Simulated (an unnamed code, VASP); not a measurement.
**Ga2O3: VASP beside the unnamed code**

```xyz
10
Lattice="2.5273 1.4591 4.5431 -2.5273 1.4591 4.5431 0.0000 -2.9183 4.5431" Properties=species:S:1:pos:R:3 pbc="T T T"
Ga    0.0000    0.0000    4.8508
Ga    0.0000    0.0000    1.9638
Ga    0.0000    0.0000    8.7784
Ga    0.0000    0.0000   11.6654
O    -0.9957    1.4591    7.9504
O    -0.7658   -1.5919    7.9504
O     1.7615    0.1327    7.9504
O     0.9957   -1.4591    5.6788
O     0.7658    1.5919    5.6788
O    -1.7615   -0.1327    5.6788
```

Alike in both runs: functional PBE; k mesh 6 × 6 × 6; occupations gaussian, width 0.1 eV; no spin polarisation.

The unnamed code relaxed the structure, and its values are those at the end. VASP's run is a single point on that final structure, the one shown.

|  | VASP | unnamed code |
| --- | --- | --- |
| version | VASP 6.6.1 | unnamed code |
| potentials or method | VASP PAW PBE potentials, release 64 (Ga_d, O) | scalar-relativistic, plane waves, PAW |
| plane-wave cutoff (eV) | 520 | 420 |
| valence electrons in the cell | 88 | 88 |

|  | VASP | unnamed code | unnamed code less VASP |
| --- | --- | --- | --- |
| gap on the k mesh at the Fermi level (eV) | 2.40 | 2.41 | +0.013 |
| least direct gap on the mesh (eV) | 2.63 | 2.65 | +0.013 |
| pressure (GPa) | 1.1 | 0.2 | -0.88 |
| rms of the force components (eV/Å) | 0.003 | 0.006 | +0.0025 |

With one functional, cell and mesh, what is left measures potentials, basis and numerics.

Run times:

|  | VASP | unnamed code |
| --- | --- | --- |
| wall time | not given | 29 s |
| run on | 1 core | 4 threads |
| processor | Intel Xeon Platinum 8488C (Sapphire Rapids) | Arm Neoverse N1 |
| launch command | `mpirun -np 1 vasp_std > vasp.out` | `dft run input.yaml --threads 4 --pin off --max-ram 8192MiB --backend cpu --events-out ev --progress --plain --runs-dir out` |

Each run was timed once on a shared host, so it is rough. The unnamed code's time covers its whole relaxation, of 5 steps. The unnamed code was a development build.
